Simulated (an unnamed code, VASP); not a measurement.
## YIn3N4 in VASP and in the unnamed code

Contents of POSCAR:

```
YIn3N4
1.0
    3.5432895726      0.0000000000      0.0000000000
   -1.7716447863      3.0685787828      0.0000000000
    0.0000000000      0.0000000000     11.2260618977
In Y N
3 1 4
Direct
    0.3333333333      0.6666666667      0.0036310878
    0.3333333333      0.6666666667      0.4937375153
    0.6666666667      0.3333333333      0.2485443769
    0.6666666667      0.3333333333      0.7444722951
    0.3333333333      0.6666666667      0.1934604136
    0.3333333333      0.6666666667      0.6825012047
    0.6666666667      0.3333333333      0.4386406405
    0.6666666667      0.3333333333      0.9450124660
```

The input INCAR.step1:

```
SYSTEM = YIn3N4
PREC     = Accurate       ! precision mode
ENCUT    = 520            ! plane-wave cutoff, eV
ISMEAR   = 0              ! smearing method
SIGMA    = 0.01           ! smearing width, eV
LREAL    = .False.        ! projectors in reciprocal space
LASPH    = .True.         ! aspherical terms in the spheres
NELM     = 100            ! most SCF steps
NBANDS   = 45             ! bands
GGA      = PE             ! functional
ALGO     = Normal         ! electronic algorithm
EDIFF    = 1E-4           ! SCF threshold, eV
LWAVE    = .True.         ! write WAVECAR
LCHARG   = .False.        ! write CHGCAR
```

File INCAR.step2:

```
SYSTEM = YIn3N4
PREC     = Accurate       ! precision mode
ENCUT    = 520            ! plane-wave cutoff, eV
EDIFF    = 1E-7           ! SCF threshold, eV
ISMEAR   = 0              ! smearing method
SIGMA    = 0.01           ! smearing width, eV
LREAL    = .False.        ! projectors in reciprocal space
LASPH    = .True.         ! aspherical terms in the spheres
NELM     = 100            ! most SCF steps
ALGO     = Normal         ! electronic algorithm
ISIF     = 2              ! what is computed and relaxed
LWAVE    = .False.        ! write WAVECAR
LCHARG   = .False.        ! write CHGCAR
METAGGA  = R2SCAN         ! meta-GGA
LMIXTAU  = .True.       
NBANDS   = 45             ! bands
ISTART   = 1
```

File KPOINTS:

```
regular mesh
0
Gamma
  6 6 2
  0 0 0
```

Input for the unnamed code:

```yaml
crystal:
  lattice:
    - [3.5432895726, 0.0, 0.0]
    - [-1.7716447863, 3.0685787828, 0.0]
    - [0.0, 0.0, 11.2260618977]
  atoms:
    - { symbol: In, position: [0.3333333333, 0.6666666667, 0.0036310878] }
    - { symbol: In, position: [0.3333333333, 0.6666666667, 0.4937375153] }
    - { symbol: In, position: [0.6666666667, 0.3333333333, 0.2485443769] }
    - { symbol: "Y", position: [0.6666666667, 0.3333333333, 0.7444722951] }
    - { symbol: "N", position: [0.3333333333, 0.6666666667, 0.1934604136] }
    - { symbol: "N", position: [0.3333333333, 0.6666666667, 0.6825012047] }
    - { symbol: "N", position: [0.6666666667, 0.3333333333, 0.4386406405] }
    - { symbol: "N", position: [0.6666666667, 0.3333333333, 0.945012466] }
kpoints:
  mp_grid: { grid: [6, 6, 2] }
hamiltonian:
  xc: r2scan
scf:
  occupations: { method: fixed }
  n_extra_bands: 6
output:
  forces: true
  stress: true
  eigenvalues: true
```

Alike in both runs: task single point; functional r2SCAN; k mesh 6 × 6 × 2; no spin polarisation.

```csv
,VASP,unnamed code
version,VASP 6.6.1,unnamed code
potentials or method,"VASP PAW PBE potentials, release 64 (In_d, Y_sv, N)","plane waves, PAW"
plane-wave cutoff (eV),520,500
occupations,"gaussian, width 0.01 eV",fixed
valence electrons in the cell,70,70
```

```csv
,VASP,unnamed code,unnamed code less VASP
gap on the k mesh at the Fermi level (eV),0.89,0.87,-0.020
pressure (GPa),9.7,9.4,-0.38
"traceless stress, the component that is largest in VASP (GPa)",-0.30,-0.33,-0.032
rms of the force components (eV/Å),0.058,0.057,-0.0009
```

VASP's potentials were made for PBE, not for r2SCAN. Atom by atom the forces differ by 0.009 eV/Å (rms over components).

Run times:

|  | VASP | unnamed code |
| --- | --- | --- |
| wall time | not given | 9.6 s |
| run on | 1 core | 2 threads |
| processor | Intel Xeon 6975P-C (Granite Rapids) | Arm Neoverse V2 |
| launch command | `mpirun -np 1 vasp_std > vasp.out` | `dft run input.yaml --threads 2 --pin off --max-ram 3686MiB --backend cpu --events-out ev --progress --plain --runs-dir out` |

Each run was timed once on a shared host, so it is rough. A time includes anything else that the run computed. The unnamed code was a development build.
